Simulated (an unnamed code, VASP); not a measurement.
One calculation of Tl2Sn2H5, two programs

Contents of INCAR:

```
ALGO = Normal
EDIFF = 1E-6
EDIFFG = -0.04
ENCUT = 600
GGA = PE
IBRION = 2
ISIF = 3
ISMEAR = 0
LASPH = T
LCHARG = F
LREAL = F
LWAVE = F
NELM = 80
NSW = 90
PREC = Accurate
SIGMA = 0.1
```

The input KPOINTS:

```
k-points
0
Gamma
  4 4 2
```

File POSCAR:

```
Tl2Sn2H5
1.0
    4.1834156000      0.0000000000      0.0000000000
    0.0000000000      4.1834156000      0.0000000000
    0.0000000000      0.0000000000      8.3467602400
Tl Sn H
2 2 5
Direct
    0.0000000000      0.0000000000      0.0000000000
    0.0000000000      0.0000000000      0.5000000000
    0.5000000000      0.5000000000      0.2566320000
    0.5000000000      0.5000000000      0.7433680000
    0.5000000000      0.0000000000      0.2209000000
    0.5000000000      0.0000000000      0.7791000000
    0.5000000000      0.5000000000      0.5000000000
    0.0000000000      0.5000000000      0.2209000000
    0.0000000000      0.5000000000      0.7791000000
```

Input for the unnamed code:

```yaml
crystal:
  lattice:
    - [4.1834156, 0.0, 0.0]
    - [0.0, 4.1834156, 0.0]
    - [0.0, 0.0, 8.34676024]
  atoms:
    - { symbol: Tl, position: [0.0, 0.0, 0.0] }
    - { symbol: Tl, position: [0.0, 0.0, 0.5] }
    - { symbol: Sn, position: [0.5, 0.5, 0.256632] }
    - { symbol: Sn, position: [0.5, 0.5, 0.743368] }
    - { symbol: H, position: [0.5, 0.0, 0.2209] }
    - { symbol: H, position: [0.5, 0.0, 0.7791] }
    - { symbol: H, position: [0.5, 0.5, 0.5] }
    - { symbol: H, position: [0.0, 0.5, 0.2209] }
    - { symbol: H, position: [0.0, 0.5, 0.7791] }
basis:
  ecutwfc: 420
kpoints:
  mp_grid: { grid: [4, 4, 2] }
hamiltonian:
  xc: pbe
scf:
  occupations: { method: gaussian, width: 0.1 }
  lower_state_search: "off"
output:
  forces: true
  stress: true
  eigenvalues: true
relax:
  adjacent_minimum: "off"
  f_tol: 0.04
  max_steps: 70
  cell: { stress_tol: 0.4 }
```

Change from the starting cell: species swapped into the K2Bi2O5 type (P4/mmm, No. 123).

Alike in both runs: task relaxation of cell and atoms; functional PBE; k mesh 4 × 4 × 2; occupations gaussian, width 0.1 eV; no spin polarisation.

|  | VASP | unnamed code |
| --- | --- | --- |
| version | VASP 6.6.1 | unnamed code |
| potentials or method | VASP PAW PBE potentials, release 64 (Tl_d, Sn_d, H) | scalar-relativistic, plane waves, PAW |
| plane-wave cutoff (eV) | 600 | 420 |
| valence electrons in the cell | 59 | 59 |

```csv
,VASP,unnamed code,unnamed code less VASP
"gap on the k mesh at the Fermi level, each at its own relaxed structure (eV)",none,none,-
relaxed volume (Å³/atom),16.11,16.07,-0.042
relaxed length of the cell vector where the two differ most in proportion (Å),4.425,4.414,-0.0111
```

A gap of «none» marks a metal or a gap that the smearing closes.

The k mesh is coarse, so the values compare programs but aren't converged. Spin-orbit coupling is off throughout.

Cost of the runs:

|  | unnamed code | VASP |
| --- | --- | --- |
| wall time | 39 s | not given |
| run on | 1 thread | 1 core |
| processor | Arm Neoverse V1 | virtual AMD Turin |
| launch command | `dft run input.yaml --threads 1 --pin off --max-ram 2560MiB --backend cpu --events-out ev --progress --plain --runs-dir out` | `mpirun -np 1 vasp_std > vasp.out` |

Each run was timed once on a shared host, so it is rough. The unnamed code's time covers its whole relaxation, of 8 steps. The unnamed code was a development build. These times show the scale of the cost.
